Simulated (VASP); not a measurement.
A run of VASP 6.6.1 is set up as follows.

File INCAR:

```
  PREC = Accurate
  ENCUT = 500
  EDIFF = 1E-6
  ISMEAR = -4
  SIGMA = 0.02
  LREAL = False
  LASPH = True
  NELM = 120
  ALGO = Normal
  ISIF = 2
  LWAVE = False
  LCHARG = False
  GGA = PE
  NBANDS = 31
  GGA_COMPAT = False
```

Contents of KPOINTS:

```
Automatic mesh
0
Gamma
  10 10 10
```

The input POSCAR:

```
AlGa2As3
1.0
   -2.0296949507      2.0296949507      8.6074885449
    2.0296949507     -2.0296949507      8.6074885449
    2.0296949507      2.0296949507     -8.6074885449
Al Ga As
1 2 3
Direct
    0.0000000000      0.0000000000      0.0000000000
    0.6665587251      0.6665587251      0.0000000000
    0.3334412749      0.3334412749      0.0000000000
    0.2500000000      0.7500000000      0.5000000000
    0.9172482619      0.4172482619      0.5000000000
    0.5827517381      0.0827517381      0.5000000000
```

Potentials or basis: VASP PAW PBE potentials, release 64 (Al, Ga_d, As).

Run with:

```bash
$ cat potpaw_PBE.64/Al/POTCAR potpaw_PBE.64/Ga_d/POTCAR potpaw_PBE.64/As/POTCAR > POTCAR
$ mpirun -np 1 vasp_std > vasp.out
```

Task: Estimate the band gap on the k mesh.

Result: 0.64 eV.

Task: Estimate the pressure.

Result: 0.2 GPa.

Caveat: semilocal functionals underestimate gaps, and a narrow one can read as zero. A k mesh can miss the band edges.

The PBE single point behind this (6 atoms in its input) took 35 min of wall time on one MPI rank of virtual AMD Turin. The host was shared with other jobs, which can slow a run.
